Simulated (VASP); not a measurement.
A run of VASP 6.6.1 is set up as follows.

The input INCAR:

```
SYSTEM = Al2Cu
ALGO = Fast
EDIFF = 1E-6
ENCUT = 520
GGA = PS
ISIF = 2
ISMEAR = 0
KPAR = 4
LASPH = .TRUE.
LCHARG = .FALSE.
LREAL = .FALSE.
LWAVE = .FALSE.
NBANDS = 36
NELM = 80
PREC = Accurate
SIGMA = 0.15
```

The input KPOINTS:

```
k-points
0
G
  13 13 5
  0 0 0
```

The input POSCAR:

```
Al2Cu
1.0
   -2.0246315446      2.0246315446     -2.8630136682
   -2.0246315446     -2.0246315446      2.8630136682
   -0.6073894634      8.7059156416      4.8671232359
Al Cu
6 3
Direct
   -0.2749950000      0.0000000000      0.9166500000
    0.2583383333      0.6666666667      0.2499833333
    0.4916716667      0.3333333333      0.5833166667
    0.1083383333      0.6666666667      0.7499833333
    0.6416716667      0.3333333333      0.0833166667
   -0.1249950000      0.0000000000      0.4166500000
    0.4166716667      0.3333333333      0.8333166667
   -0.0499950000      0.0000000000      0.1666500000
    0.1833383333      0.6666666667      0.4999833333
```

Potentials or basis: VASP PAW PBE potentials, release 64 (Al, Cu).

Launch:

```sh
$ cat potpaw_PBE.64/Al/POTCAR potpaw_PBE.64/Cu/POTCAR > POTCAR
$ mpirun -np 4 vasp_std > vasp.out
```

**Question.** Estimate the band gap on the k mesh.

**Answer.** Zero (an odd number of electrons rules out a gap without spin polarisation).

**Question.** Predict the largest force.

**Answer.** 4.198 eV/Å.

Forces on the atoms (eV/Å):
```
Al   1.245 -0.727 -3.943
Al   0.088 -0.126 -0.022
Al   0.003  0.009 -0.031
Al  -0.088  0.126  0.022
Al  -1.245  0.727  3.943
Al  -0.003 -0.009  0.031
Cu  -0.135  0.407  0.085
Cu   0.135 -0.407 -0.085
Cu   0.000  0.000  0.000
```

Caveat: the cell differs from its parent crystal (the part above a cut slid along it); the PAW data sets were made with another functional, which shifts forces and pressure a little.

Time and hardware: the PBEsol single point behind this (9 atoms in its input) took 20 min of wall time on 4 MPI ranks of AMD EPYC 9755. The host was shared with other jobs.
